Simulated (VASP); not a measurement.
A run of VASP 6.6.1 is set up as follows.

Contents of INCAR:

```
SYSTEM = WS2
  ALGO = Normal
  EDIFF = 1E-6
  ENCUT = 520
  GGA = PE
  ISIF = 2
  ISMEAR = 0
  IVDW = 12
  LASPH = .TRUE.
  LCHARG = .FALSE.
  LREAL = .FALSE.
  LWAVE = .FALSE.
  NBANDS = 20
  NELM = 80
  PREC = Accurate
  SIGMA = 0.02
```

The input KPOINTS:

```
k-points
0
G
  12 12 12
  0 0 0
```

The input POSCAR:

```
WS2
1.0
    1.5538726163      0.8971287733      5.6712074190
   -1.5538726163      0.8971287733      5.6712074190
    0.0000000000     -1.7942575466      5.6712074190
W S
1 2
Direct
    0.0006017654      0.0006017654      0.0006017654
    0.2415192234      0.2415192234      0.2415192234
    0.4265790110      0.4265790110      0.4265790110
```

Potentials or basis: VASP PAW PBE potentials, release 64 (W_sv, S).

Run with:

```bash
$ cat potpaw_PBE.64/W_sv/POTCAR potpaw_PBE.64/S/POTCAR > POTCAR
$ mpirun -np 1 vasp_std > vasp.out
```

Problem. Estimate the dispersion energy per atom.

Solution. -0.484 eV.

Problem. Predict the band gap on the k mesh.

Solution. 0.58 eV (least direct gap 1.88 eV).

Problem. Predict the pressure.

Solution. 7.3 GPa.

Caveat: the cell stands under pressure; spin-orbit coupling is left out, which moves the levels of the heavy elements. A k mesh can miss the band edges.

Timing: a run of the PBE+D3(BJ) single point behind this (3 atoms in its input) took 4.4 min (wall time) on one MPI rank of AMD EPYC 9R45 (Zen 5). The host was shared, so the time is rough.
